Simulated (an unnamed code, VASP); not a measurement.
**Two plane-wave programs on K**

```xyz
2
Lattice="4.7604 0.0000 0.0000 -2.3802 4.1227 0.0000 0.0000 0.0000 7.7962" Properties=species:S:1:pos:R:3 pbc="T T T"
K     0.0000    2.7484    1.9491
K     2.3802    1.3742    5.8472
```

Alike in both runs: task relaxation of cell and atoms; functional r2SCAN; k mesh 12 × 12 × 6; occupations gaussian, width 0.1 eV; no spin polarisation.

```csv
,VASP,unnamed code
version,VASP 6.6.1,unnamed code
potentials or method,"VASP PAW PBE potentials, release 64 (K_sv)","scalar-relativistic, plane waves, PAW"
plane-wave cutoff (eV),600,500
valence electrons in the cell,18,18
```

|  | VASP | unnamed code | unnamed code less VASP |
| --- | --- | --- | --- |
| gap on the k mesh at the Fermi level, each at its own relaxed structure (eV) | none | none | - |
| relaxed volume (Å³/atom) | 76.50 | 76.50 | 0.000 |
| relaxed length of the cell vector where the two differ most in proportion (Å) | 4.760 | 4.760 | 0.0000 |

VASP's potentials were made for PBE, not for r2SCAN. A gap of «none» marks a metal or a gap that the smearing closes.

Noted on VASP's run: the relaxation stopped at its first step, so nothing moved.

Cost of the runs:

- unnamed code: 21 s of wall time on 1 thread of an Intel Xeon 6975P-C (Granite Rapids), started by `dft run input.yaml --threads 1 --pin off --max-ram 2560MiB --backend cpu --events-out ev --progress --plain --runs-dir out`.

Each run was timed once on a host shared with other jobs, which can slow it. The unnamed code's time covers its whole relaxation, of 2 steps. The unnamed code was a development build. These times show the scale of the cost.
